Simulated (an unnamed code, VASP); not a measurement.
# Two plane-wave programs on CoSi

```
Co Si
1.0
     4.38583    0.00000    0.00000
     0.00000    4.38583    0.00000
     0.00000    0.00000    4.38583
Co Si
4 4
Direct
  0.17197 0.17197 0.17197
  0.36408 0.84602 0.62070
  0.62070 0.36408 0.84602
  0.84602 0.62070 0.36408
  0.85203 0.85203 0.85203
  0.66181 0.14862 0.33172
  0.33172 0.66181 0.14862
  0.14862 0.33172 0.66181
```

Change from the starting cell: mode 10 (256.4 1/cm) frozen in, largest displacement +0.200 Å.

Alike in both runs: task single point; functional PBEsol; k mesh 10 × 10 × 10; occupations gaussian, width 0.15 eV; no spin polarisation.

```csv
,VASP,unnamed code
version,VASP 6.6.1,unnamed code
potentials or method,"VASP PAW PBE potentials, release 64 (Co, Si)","scalar-relativistic, plane waves, PAW"
plane-wave cutoff (eV),520,420
valence electrons in the cell,52,84
```

```csv
,VASP,unnamed code,unnamed code less VASP
gap on the k mesh at the Fermi level (eV),none,none,-
pressure (GPa),3.4,3.1,-0.24
"traceless stress, the component that is largest in VASP (GPa)",0.79,0.79,-0.003
rms of the force components (eV/Å),0.801,0.796,-0.0048
```

VASP's potentials were made for PBE, not for PBEsol. Atom by atom the forces differ by 0.010 eV/Å (rms over components). A gap of «none» marks a metal or a gap that the smearing closes. VASP's potentials hold 52 valence electrons a cell and the unnamed code's 84, so a difference there can come from the potentials and not from the codes.

How long it took:

|  | VASP | unnamed code |
| --- | --- | --- |
| wall time | not given | 36 s |
| run on | 1 core | 2 threads |
| processor | Intel Xeon 6975P-C (Granite Rapids) | Arm Neoverse V2 |
| launch command | `mpirun -np 1 vasp_std > vasp.out` | `dft run input.yaml --threads 2 --pin off --max-ram 5120MiB --backend cpu --events-out ev --progress --plain --runs-dir out` |

Each time is that of a single run on a shared host, so it is rough. A run may also have computed things that aren't shown. The unnamed code was a development build.
